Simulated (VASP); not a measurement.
# Ti2O3 (R-3c) in VASP: further runs

Runs on Ti2O3. Level: LDA. Tasks: single point.

All numbers are computed with VASP 6.6.1; they aren't measurements. Logs are shortened: lines on timing, memory, paths and dates and some standing lists are left out, and cuts for length are marked.

### Step 1. The cell of the first run

Symmetry: R-3c, No. 167, trigonal system. Conventional cell: a = 4.993 Å, b = 4.993 Å, c = 13.773 Å, α = 90.00°, β = 90.00°, γ = 120.00°. Ti (site symmetry 3) has 6 O at 1.98 to 2.04 Å and 1 Ti at 2.64 Å within 2.7 Å. O (site symmetry 2) has 4 Ti at 1.98 to 2.04 Å and 12 O at 2.69 to 2.98 Å within 3.0 Å.

### Step 2. Single point, LDA

INCAR

```
SYSTEM = Ti2O3
PREC = Accurate
ENCUT = 600
EDIFF = 1E-6
ISMEAR = 0
SIGMA = 0.1
LREAL = .FALSE.
LASPH = .TRUE.
NELM = 120
ALGO = Normal
ISIF = 2
LWAVE = .FALSE.
LCHARG = .TRUE.
GGA = CA
LELF = .TRUE.
LVHAR = .TRUE.
NBANDS = 53
GGA_COMPAT = .FALSE.
```

KPOINTS

```
regular mesh
0
G
  6 6 6
  0 0 0
```

POSCAR

```
Ti2O3
1.0
    2.4966352390      1.4414330256      4.5908644581
   -2.4966352390      1.4414330256      4.5908644581
    0.0000000000     -2.8828660562      4.5908644565
Ti O
4 6
Direct
    0.3457550863      0.3457550863      0.3457550863
    0.1542449137      0.1542449137      0.1542449137
    0.6542449137      0.6542449137      0.6542449137
    0.8457550863      0.8457550863      0.8457550863
    0.5616050652      0.9383949348      0.2500000000
    0.2500000000      0.5616050652      0.9383949348
    0.9383949348      0.2500000000      0.5616050652
    0.4383949348      0.0616050652      0.7500000000
    0.7500000000      0.4383949348      0.0616050652
    0.0616050652      0.7500000000      0.4383949348
```

Potentials or basis: VASP PAW LDA potentials, release 64 (Ti_sv, O).

The run is started by

```
$ cat potpaw_LDA.64/Ti_sv/POTCAR potpaw_LDA.64/O/POTCAR > POTCAR
$ mpirun -np 1 vasp_std > vasp.out
```

OUTCAR:

```text
SYSTEM = Ti2O3
   PREC = Accurate
   ENCUT = 600
   EDIFF = 1E-6
   ISMEAR = 0
   LREAL = .FALSE.
   LASPH = .TRUE.
   NELM = 120
   ISIF = 2
   GGA = CA

 ion  position               nearest neighbor table
   1  0.346  0.346  0.346-   8 1.98   9 1.98  10 1.98   6 2.04   7 2.04   5 2.04   2 2.64   3 2.90
                             3 2.90   3 2.90
   2  0.154  0.154  0.154-   8 1.98  10 1.98   9 1.98   7 2.04   6 2.04   5 2.04   1 2.64   4 2.90
                             4 2.90   4 2.90
   3  0.654  0.654  0.654-   5 1.98   6 1.98   7 1.98   9 2.04  10 2.04   8 2.04   4 2.64   1 2.90
                             1 2.90   1 2.90
   4  0.846  0.846  0.846-   5 1.98   7 1.98   6 1.98  10 2.04   9 2.04   8 2.04   3 2.64   2 2.90
                             2 2.90   2 2.90
   5  0.562  0.938  0.250-   3 1.98   4 1.98   1 2.04   2 2.04
   6  0.250  0.562  0.938-   3 1.98   4 1.98   1 2.04   2 2.04
   7  0.938  0.250  0.562-   4 1.98   3 1.98   2 2.04   1 2.04
   8  0.438  0.062  0.750-   1 1.98   2 1.98   3 2.04   4 2.04
   9  0.750  0.438  0.062-   1 1.98   2 1.98   3 2.04   4 2.04
  10  0.062  0.750  0.438-   2 1.98   1 1.98   4 2.04   3 2.04

  LATTYP: Found a trigonal (rhomboedric) cell.
 ALAT       =     5.4209734510
 COS(alpha) =     0.5757853845

  Lattice vectors:

 A1 = (   2.4966352390,   1.4414330256,   4.5908644581)
 A2 = (  -2.4966352390,   1.4414330256,   4.5908644581)
 A3 = (   0.0000000000,  -2.8828660562,   4.5908644565)

Analysis of symmetry for initial positions (statically):
=====================================================================
 Subroutine PRICEL returns:
 Original cell was already a primitive cell.

 Routine SETGRP: Setting up the symmetry group for a
 trigonal (rhombohedral) supercell.

 Subroutine GETGRP returns: Found 12 space group operations
 (whereof  6 operations were pure point group operations)
 out of a pool of 12 trial point group operations.

The static configuration has the point symmetry S_6 .
 The point group associated with its full space group is D_3d.

Analysis of symmetry for dynamics (positions and initial velocities):
=====================================================================
 Subroutine PRICEL returns:
 Original cell was already a primitive cell.

[... 128 lines left out ...]
   IBRION =     -1    ionic relax: 0-MD 1-quasi-New 2-CG
   NFREE  =      0    steps in history (QN), initial steepest desc. (CG)
   ISIF   =      2    stress and relaxation
   ISYM   =      2    0-nonsym 1-usesym 2-fastsym
   POTIM  = 0.5000    time-step for ionic-motion
   TEBEG  =    0.0;   TEEND  =   0.0 temperature during run
   PSTRESS=    0.0 pullay stress
   NELECT =      84.0000    total number of electrons
   NUPDOWN=      -1.0000    fix difference up-down
   EMIN   =  10.00;   EMAX   =-10.00  energy-range for DOS
   EFERMI =   0.00;   METHOD = LEGACY
   ISMEAR =     0;   SIGMA  =   0.10  broadening in eV -4-tet -1-fermi 0-gaus
   EFERMI_NEDOS =   21; number of points for ismear=-14 and -15
   IALGO  =     38    algorithm
   IMIX   =      4    mixing-type and parameters
     AMIX     =   0.40;   BMIX     =  1.00
     AMIX_MAG =   1.60;   BMIX_MAG =  1.00
  volume/ion in A,a.u.               =       9.91        66.89
  Fermi-wavevector in a.u.,A,eV,Ry     =   1.549183  2.927532 32.653563  2.399969
  Thomas-Fermi vector in A             =   2.654027
   LORBIT       =      0    0 simple, 1 ext, 2 COOP (PROOUT), +10 PAW based schemes
   GGA     = CA    functional components
   LHFCALC =     F    Hartree Fock is set to
   AEXX    =    0.0000 exact exchange contribution
   IVDW    =     0    specifies the selected vdW correction
   LEPSILON=     F    determine dielectric tensor
   LRPA    =     F    only Hartree local field effects (RPA)
 non-spin polarized calculation
 Gauss-broadening in eV      SIGMA  =   0.10
  energy-cutoff  :      600.00
  volume of cell :       99.13
 maximum number of plane-waves:      3332
 NGX is ok and might be reduce to    48

 number of electron      83.9999995 magnetization

 Free energy of the ion-electron system (eV)
  ---------------------------------------------------
  ext. energy  EPLUGINS =         0.00000000
  ---------------------------------------------------
  free energy    TOTEN  =       -99.23188774 eV

  energy without entropy =      -99.20897717  energy(sigma->0) =      -99.22043246

 E-fermi :   9.1104     XC(G=0): -12.5424

 val. band max:        9.1099238268   @ k =   0.3333   0.3333   0.3333
 cond. band min:       9.1108172500   @ k =   0.5000   0.5000  -0.0000
 fundamental gap:      0.0008934231
 Fermi energy:         9.1103998556

 k-point     1 :       0.0000    0.0000    0.0000
  band No.  band energies     occupation
      1     -48.5159      2.00000
      2     -48.4259      2.00000
      3     -48.4245      2.00000
      4     -48.3557      2.00000
      5     -25.4882      2.00000
      6     -25.4882      2.00000
[... 1333 lines left out ...]
     52      10.9750      0.00000
     53      11.9144      0.00000

 [... further k-points ...]

------------------------ aborting loop because EDIFF is reached ----------------------------------------

  FORCE on cell =-STRESS in cart. coord.  units (eV):
  Direction    XX          YY          ZZ          XY          YZ          ZX
  --------------------------------------------------------------------------------------
  -------------------------------------------------------------------------------------
  Total        0.4086859      0.4086859      0.3734315      0.0000000      0.0000000      0.0000000
  in kB        6.6054880      6.6054880      6.0356806      0.0000000      0.0000000      0.0000000
  external PRESSURE =       6.4155522 kB  Pullay stress =       0.0000000 kB

 VOLUME and BASIS-vectors are now :
 -----------------------------------------------------------------------------
  energy-cutoff  :      600.00
  volume of cell :       99.13
      direct lattice vectors                 reciprocal lattice vectors
     2.496635239  1.441433026  4.590864458     0.200269544  0.115625675  0.072607967
    -2.496635239  1.441433026  4.590864458    -0.200269544  0.115625675  0.072607967
     0.000000000 -2.882866056  4.590864457     0.000000000 -0.231251350  0.072607967

 POSITION                                       TOTAL-FORCE (eV/Angst)
 -----------------------------------------------------------------------------------
      0.00000     -0.00000      4.76194        -0.000000     -0.000000      0.015993
      0.00000     -0.00000      2.12435        -0.000000      0.000000     -0.015993
      0.00000     -0.00000      9.01065        -0.000000      0.000000     -0.015993
      0.00000     -0.00000     11.64824        -0.000000     -0.000000      0.015993
     -0.94071      1.44143      8.03401        -0.002582      0.000000     -0.000000
     -0.77796     -1.53539      8.03401         0.001291     -0.002236     -0.000000
      1.71867      0.09396      8.03401         0.001291      0.002236      0.000000
      0.94071     -1.44143      5.73858         0.002582      0.000000     -0.000000
      0.77796      1.53539      5.73858        -0.001291      0.002236      0.000000
     -1.71867     -0.09396      5.73858        -0.001291     -0.002236     -0.000000
 -----------------------------------------------------------------------------------
    total drift:                                0.000000      0.000000     -0.000000

  FREE ENERGIE OF THE ION-ELECTRON SYSTEM (eV)
  ---------------------------------------------------
  free  energy   TOTEN  =       -99.2318877443 eV

  energy  without entropy=      -99.2089771688  energy(sigma->0) =      -99.22043246
```

stdout:

```text
POSCAR found type information on POSCAR TiO
 POSCAR found :  2 types and      10 ions
 scaLAPACK will be used
 LDA part: xc-table for (Slater(with rela. corr.)+CA(PZ))
 , standard interpolation
 POSCAR, INCAR and KPOINTS ok, starting setup
 FFT: planning ... GRIDC
 FFT: planning ... GRID_SOFT
 FFT: planning ... GRID
 WAVECAR not read
 entering main loop
```

Run time: 6.1 min. Hardware: 1 thread of Oxide Virtual Turin-like, shared host; peak memory 0.31 GiB.

What came out:

```yaml
Free_energy: -99.2319 eV
Pressure: 0.6 GPa
Largest_force: 0.016 eV/Å
Band_gap_on_the_k_mesh: zero (bands 42 and 43 overlap by 0.62 eV)
```

Forces on the atoms (eV/Å):
```
Ti   0.000  0.000  0.016
Ti   0.000  0.000 -0.016
Ti   0.000  0.000 -0.016
Ti   0.000  0.000  0.016
O   -0.003  0.000  0.000
O    0.001 -0.002  0.000
O    0.001  0.002  0.000
O    0.003  0.000  0.000
O   -0.001  0.002  0.000
O   -0.001 -0.002  0.000
```

Levels at points of the mesh, in eV from the Fermi level:
```
           k point  band 38  band 39  band 40  band 41  band 42  band 43  band 44  band 45  band 46  band 47
(0.00, 0.00, 0.00)    -4.17    -4.17    -4.16    -0.86    -0.09    -0.09     0.48     0.48     0.50     0.50
(0.50, 0.00, 0.00)    -5.28    -4.34    -4.34    -0.70    -0.70     0.39     0.39     0.73     0.73     1.17
(0.50, 0.50, 0.00)    -4.89    -4.77    -4.35    -0.80    -0.60    -0.01     0.00     0.58     0.91     0.93
(0.50, 0.50, 0.50)    -4.85    -4.85    -4.85     0.53     0.53     0.53     0.53     0.60     0.60     0.86
```

Caveat: semilocal functionals often make such compounds metallic where correlation or magnetic order opens a gap, which also shifts bond lengths.

### Step 3. Single point, LDA

INCAR

```
SYSTEM = Ti2O3
  PREC = Accurate
  ENCUT = 600
  EDIFF = 1E-6
  ISMEAR = 0
  SIGMA = 0.1
  LREAL = .FALSE.
  LASPH = .TRUE.
  NELM = 120
  ALGO = Normal
  ISIF = 2
  LWAVE = .FALSE.
  LCHARG = .TRUE.
  GGA = CA
  LELF = .TRUE.
  LVHAR = .TRUE.
  NBANDS = 53
  GGA_COMPAT = .FALSE.
```

KPOINTS

```
regular mesh
0
G
  9 9 9
  0 0 0
```

POSCAR

```
Ti2O3
1.0
    2.4964655753      1.4413350702      4.5880583120
   -2.4964655753      1.4413350702      4.5880583120
    0.0000000000     -2.8826701455      4.5880583104
Ti O
4 6
Direct
    0.3457013414      0.3457013414      0.3457013414
    0.1542986586      0.1542986586      0.1542986586
    0.6542986586      0.6542986586      0.6542986586
    0.8457013414      0.8457013414      0.8457013414
    0.5613975534      0.9386024466      0.2500000000
    0.2500000000      0.5613975534      0.9386024466
    0.9386024466      0.2500000000      0.5613975534
    0.4386024466      0.0613975534      0.7500000000
    0.7500000000      0.4386024466      0.0613975534
    0.0613975534      0.7500000000      0.4386024466
```

Potentials or basis: VASP PAW LDA potentials, release 64 (Ti_sv, O).

The run is started by

```
$ cat potpaw_LDA.64/Ti_sv/POTCAR potpaw_LDA.64/O/POTCAR > POTCAR
$ mpirun -np 1 vasp_std > vasp.out
```

Wall time 22 min (1 thread of Oxide Virtual Turin-like, shared host); peak memory 0.49 GiB.

Results (log left out):

```
Free energy            : -99.2317 eV
Pressure               : 0.9 GPa
Largest force          : 0.032 eV/Å
Band gap on the k mesh : zero (bands 42 and 43 overlap by 0.59 eV)
```

Forces in eV/Å, atoms in the order of the input:
```
Ti   0.000  0.000  0.032
Ti   0.000  0.000 -0.032
Ti   0.000  0.000 -0.032
Ti   0.000  0.000  0.032
O    0.013  0.000  0.000
O   -0.007  0.011  0.000
O   -0.007 -0.011  0.000
O   -0.013  0.000  0.000
O    0.007 -0.011  0.000
O    0.007  0.011  0.000
```

Levels at points of the mesh, in eV from the Fermi level:
```csv
k point,band 38,band 39,band 40,band 41,band 42,band 43,band 44,band 45,band 46,band 47
"(0.00, 0.00, 0.00)",-4.17,-4.17,-4.16,-0.86,-0.09,-0.09,0.49,0.49,0.50,0.50
```

Caveat: semilocal functionals often make such compounds metallic where correlation or magnetic order opens a gap, which also shifts bond lengths.

### Step 4. Single point, LDA

INCAR

```
  PREC = Accurate
  ENCUT = 600
  EDIFF = 1E-6
  ISMEAR = -1
  SIGMA = 0.15
  LREAL = False
  LASPH = True
  NELM = 120
  ALGO = Normal
  ISIF = 2
  LWAVE = False
  LCHARG = True
  GGA = CA
  LELF = True
  LVHAR = True
  NBANDS = 53
  GGA_COMPAT = False
```

KPOINTS

```
regular mesh
0
Gamma
  9 9 9
```

POSCAR

```
Ti2O3
1.0
    2.4928427403      1.4392434255      4.6088371930
   -2.4928427403      1.4392434255      4.6088371930
    0.0000000000     -2.8784868560      4.6088371914
Ti O
4 6
Direct
    0.3459690364      0.3459690364      0.3459690364
    0.1540309636      0.1540309636      0.1540309636
    0.6540309636      0.6540309636      0.6540309636
    0.8459690364      0.8459690364      0.8459690364
    0.5614232936      0.9385767064      0.2500000000
    0.2500000000      0.5614232936      0.9385767064
    0.9385767064      0.2500000000      0.5614232936
    0.4385767064      0.0614232936      0.7500000000
    0.7500000000      0.4385767064      0.0614232936
    0.0614232936      0.7500000000      0.4385767064
```

The run is started by

```
$ cat potpaw_LDA.64/Ti_sv/POTCAR potpaw_LDA.64/O/POTCAR > POTCAR
$ mpirun -np 1 vasp_std > vasp.out
```

Run time: 25 min. Hardware: 1 thread of Oxide Virtual Turin-like, shared host; peak memory 0.49 GiB.

The run converged. Its results:

| Property | Result |
| --- | --- |
| Free energy | -99.3864 eV |
| Pressure | 0.9 GPa |
| Largest force | 0.028 eV/Å |
| Band gap on the k mesh | zero (bands 42 and 43 overlap by 0.58 eV) |

Forces on the atoms (eV/Å):
```
Ti   0.000  0.000  0.028
Ti   0.000  0.000 -0.028
Ti   0.000  0.000 -0.028
Ti   0.000  0.000  0.028
O    0.011  0.000  0.000
O   -0.005  0.009  0.000
O   -0.005 -0.009  0.000
O   -0.011  0.000  0.000
O    0.005 -0.009  0.000
O    0.005  0.009  0.000
```

Levels at points of the mesh, in eV from the Fermi level:
| k point | band 39 | band 40 | band 41 | band 42 | band 43 | band 44 | band 45 | band 46 |
| --- | --- | --- | --- | --- | --- | --- | --- | --- |
| (0.00, 0.00, 0.00) | -4.05 | -4.05 | -0.73 | 0.03 | 0.03 | 0.60 | 0.60 | 0.61 |

Caveat: semilocal functionals often make such compounds metallic where correlation or magnetic order opens a gap, which also shifts bond lengths.

### Step 5. Summary

| cell | k mesh | smearing | gap on the mesh (eV) | pressure (GPa) | largest force (eV/Å) |
| --- | --- | --- | --- | --- | --- |
| a = 5.421 Å, angles 54.8°, 10 atoms, atomic positions A | 6 × 6 × 6 | gaussian 0.1 eV | none | 0.6 | 0.02 |
| a = 5.418 Å, angles 54.9°, 10 atoms, atomic positions B | 9 × 9 × 9 | gaussian 0.1 eV | none | 0.9 | 0.03 |
| a = 5.434 Å, angles 54.6°, 10 atoms, atomic positions C | 9 × 9 × 9 | fermi-dirac 0.15 eV | none | 0.9 | 0.03 |

Alike in all rows: task single point; level LDA; potentials or basis VASP PAW LDA potentials, release 64 (Ti_sv, O); no spin polarisation; cutoff (eV) 600.

Caveats: semilocal functionals often make such compounds metallic where correlation or magnetic order opens a gap, which also shifts bond lengths.

Absolute energies hang on the potentials; compare differences alone.

The gap in the log of VASP goes by the Fermi energy; the results here count the filled bands.